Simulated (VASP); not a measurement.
The system is LaB2N3.

```
La B N
1.0
     3.31722    0.00000    0.00000
    -1.65861    2.87280    0.00000
     0.00000    0.00000    8.11979
La B N
1 2 3
Direct
  0.00000 0.00000 0.00000
  0.33333 0.66667 0.65599
  0.66667 0.33333 0.34401
  0.33333 0.66667 0.16590
  0.66667 0.33333 0.83410
  0.00000 0.00000 0.50000
```

| Item | Value |
| --- | --- |
| Program | VASP 6.6.1 |
| Task | relaxation of cell and atoms |
| Functional | PBEsol |
| Potentials or basis | VASP PAW PBE potentials, release 64 (La, B, N) |
| Cutoff | 600 eV |
| k mesh | 9 × 9 × 4 |
| Occupations | fermi-dirac, width 0.03 eV |
| Spin | no spin polarisation |

At the start: pressure -16.6 GPa; volume 12.90 Å³/atom.

Task: How do energy, volume and symmetry change on relaxing?

Result: Over 22 steps the energy falls by 1193.9 meV/atom and the volume is 8.64 Å³/atom (-33.0 %); space group P-3m1 (No. 164, to 0.1 Å) before and after.

The path:
```tsv
step	energy change (eV)	largest force (eV/Å)	pressure (GPa)	volume (Å³)
1	0.0000	3.6313	-16.58	77.38
2	-2.7652	4.3506	-5.20	63.20
3	-3.1877	3.9570	16.06	54.88
4	-4.1583	0.6377	5.48	53.15
5	-4.1597	0.6297	5.37	53.08
6	-5.6323	0.5494	-9.67	54.06
7	-6.4266	1.4591	-6.93	54.57
8	-6.6299	1.0506	-13.65	54.68
9	-6.6180	1.1605	16.87	49.14
10	-6.8356	1.0677	-0.54	51.84
11	-6.9978	0.7302	0.40	51.38
12	-7.1116	0.2141	4.05	50.53
13	-7.1381	0.5271	-2.83	52.15
14	-7.1454	0.3016	-0.74	51.61
15	-7.1603	0.1061	1.06	51.51
16	-7.1605	0.0996	1.26	51.49
17	-7.1617	0.0919	-1.01	52.06
18	-7.1626	0.0417	-0.11	51.83
19	-7.1629	0.0327	0.02	51.82
20	-7.1629	0.0375	0.15	51.80
21	-7.1631	0.0138	0.10	51.82
22	-7.1631	0.0084	0.00	51.85
```

Final structure:
```
La B N
1.0
     2.73057    0.00000    0.00000
    -1.36529    2.36474    0.00000
     0.00000    0.00000    8.02947
La B N
1 2 3
Direct
  0.00000 0.00000 0.00000
  0.33333 0.66667 0.67173
  0.66667 0.33333 0.32827
  0.33333 0.66667 0.25786
  0.66667 0.33333 0.74214
  0.00000 0.00000 0.50000
```

Caveat: the volume moved by over 15 % at a fixed basis, so the end points are rough; the PAW data sets were made with another functional, which shifts forces and pressure a little.

Time and hardware: the PBEsol cell relaxation behind this (6 atoms in its input) took 25 min of wall time on one MPI rank of Intel Xeon 6975P-C (Granite Rapids). Command: `mpirun -np 1 vasp_std > vasp.out`. The host was shared with other jobs.
